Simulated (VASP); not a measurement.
Wanted: the native input for a VASP 6.6.1 run.

```
Task                   : relaxation of cell and atoms
Functional             : PBE
Potentials or basis    : VASP PAW PBE potentials, release 64 (Al, B, N)
Cutoff                 : 600 eV
k mesh                 : 18 × 18 × 6
Occupations            : gaussian, width 0.1 eV
Spin                   : no spin polarisation
Dipole correction      : no
Further INCAR settings : ALGO = Normal; EDIFF = 1e-07; IBRION = 2; EDIFFG = -0.01; NSW = 100; ISIF = 3
```

The structure of Al3BN2 lies in POSCAR:

```
Al3BN2
1.0
    2.8734196326      0.0000000000      0.0000000000
   -1.4367098163      2.4884543976      0.0000000000
    0.0000000000      0.0000000000      7.8599989273
Al B N
3 1 2
Direct
    0.3333333333      0.6666666667      0.6996369796
    0.6666666667      0.3333333333      0.3003630204
    0.0000000000      0.0000000000      0.0000000000
    0.0000000000      0.0000000000      0.5000000000
    0.3333333333      0.6666666667      0.1493750282
    0.6666666667      0.3333333333      0.8506249718
```

The cell was generated, and may not be a known phase.

These files were run (other wordings do the same):

INCAR

```
PREC     = Accurate       # precision mode
ENCUT    = 600            # plane-wave cutoff, eV
EDIFF    = 1E-7           # SCF threshold, eV
ISMEAR   = 0              # smearing method
SIGMA    = 0.1            # smearing width, eV
LREAL    = False          # projectors in reciprocal space
LASPH    = True           # aspherical terms in the spheres
NELM     = 60             # most SCF steps
ALGO     = Normal         # electronic algorithm
ISIF     = 3              # what is computed and relaxed
LWAVE    = False          # write WAVECAR
LCHARG   = False          # write CHGCAR
GGA      = PE             # functional
IBRION   = 2              # ionic algorithm
NSW      = 100            # ionic steps
EDIFFG   = -0.01          # ionic threshold
```

KPOINTS

```
regular mesh
0
Gamma
  18 18 6
```

Potentials or basis: VASP PAW PBE potentials, release 64 (Al, B, N).

Run with:

```bash
$ cat potpaw_PBE.64/Al/POTCAR potpaw_PBE.64/B/POTCAR potpaw_PBE.64/N/POTCAR > POTCAR
$ mpirun -np 1 vasp_std > vasp.out
```

Results of the run:

- Relaxed volume: 9.33 Å³/atom
- Relaxed cell: a = 2.867 Å, b = 2.867 Å, c = 7.866 Å, α = 90.00°, β = 90.00°, γ = 120.00°
- Space group after relaxing (to 0.1 Å): P-3m1 (No. 164)
- Energy gained by relaxing: 0.2 meV/atom
- Ionic steps: 6
- Pressure after relaxing: 0.0 GPa
- Band gap on the k mesh: zero (bands 11 and 12 overlap by 6.41 eV)

Run time: 3.2 min on 1 thread of Intel(R) Xeon(R) 6975P-C (Granite Rapids), with other jobs on the host, peak memory 0.34 GiB.
